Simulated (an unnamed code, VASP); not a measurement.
# One calculation of Sc3Te2, two programs

Contents of INCAR:

```
PREC = Accurate
ENCUT = 600
EDIFF = 1E-6
ISMEAR = 0
SIGMA = 0.1
LREAL = F
LASPH = T
NELM = 100
ALGO = Normal
ISIF = 3
LWAVE = F
LCHARG = F
GGA = PE
IBRION = 2
NSW = 90
EDIFFG = -0.04
```

File KPOINTS:

```
regular mesh
0
Gamma
  6 6 4
```

File POSCAR:

```
Sc3Te2
1.0
    4.6724615000      0.0000000000      0.0000000000
   -2.3362307500      4.0464703500      0.0000000000
    0.0000000000      0.0000000000      6.5610773000
Sc Te
3 2
Direct
    0.5000000000      0.0000000000      0.0000000000
    0.0000000000      0.5000000000      0.0000000000
    0.5000000000      0.5000000000      0.0000000000
    0.3333333300      0.6666666700      0.5000000000
    0.6666666700      0.3333333300      0.5000000000
```

Input for the unnamed code:

```yaml
crystal:
  lattice:
    - [4.6724615, 0.0, 0.0]
    - [-2.33623075, 4.04647035, 0.0]
    - [0.0, 0.0, 6.5610773]
  atoms:
    - { symbol: Sc, position: [0.5, 0.0, 0.0] }
    - { symbol: Sc, position: [0.0, 0.5, 0.0] }
    - { symbol: Sc, position: [0.5, 0.5, 0.0] }
    - { symbol: Te, position: [0.33333333, 0.66666667, 0.5] }
    - { symbol: Te, position: [0.66666667, 0.33333333, 0.5] }
basis:
  ecutwfc: 420
kpoints:
  mp_grid: { grid: [6, 6, 4] }
hamiltonian:
  xc: pbe
scf:
  occupations: { method: gaussian, width: 0.1 }
  lower_state_search: "off"
output:
  forces: true
  stress: true
  eigenvalues: true
relax:
  adjacent_minimum: "off"
  f_tol: 0.04
  max_steps: 70
  cell: { stress_tol: 0.4 }
```

Alike in both runs: task relaxation of cell and atoms; functional PBE; k mesh 6 × 6 × 4; occupations gaussian, width 0.1 eV; no spin polarisation.

|  | VASP | unnamed code |
| --- | --- | --- |
| version | VASP 6.6.1 | unnamed code |
| potentials or method | VASP PAW PBE potentials, release 64 (Sc_sv, Te), cutoff 600 eV | scalar-relativistic, plane waves, PAW |
| valence electrons in the cell | 45 | 65 |

The unnamed code gave:

```
gap on the k mesh at the Fermi level, each at its own relaxed structure (eV) : none
relaxed volume (Å³/atom)                                                     : 34.89
relaxed cell length with the largest relative difference (Å)                 : 6.839
```

Estimate VASP's values.

gap on the k mesh at the Fermi level, each at its own relaxed structure (eV): none; relaxed volume (Å³/atom): 35.02; relaxed cell length with the largest relative difference (Å): 6.861.

A gap of «none» marks a metal or a gap that the smearing closes. VASP's potentials hold 45 valence electrons a cell and the unnamed code's 65, so a difference there can come from the potentials and not from the codes.

Neither program's run includes spin-orbit coupling. Noted on VASP's run: the volume moved by over 15 %.

Run times:

|  | unnamed code | VASP |
| --- | --- | --- |
| wall time | 38 s | not given |
| run on | 1 thread | 1 core |
| processor | AMD EPYC 9R45 (Zen 5) | Intel Xeon 6975P-C (Granite Rapids) |
| launch command | `dft run input.yaml --threads 1 --pin off --max-ram 2560MiB --backend cpu --events-out ev --progress --plain --runs-dir out` | `mpirun -np 1 vasp_std > vasp.out` |

Each time is that of a single run on a shared host, so it is rough. The unnamed code's time covers its whole relaxation, of 17 steps. The unnamed code was a development build. These times show the scale of the cost.
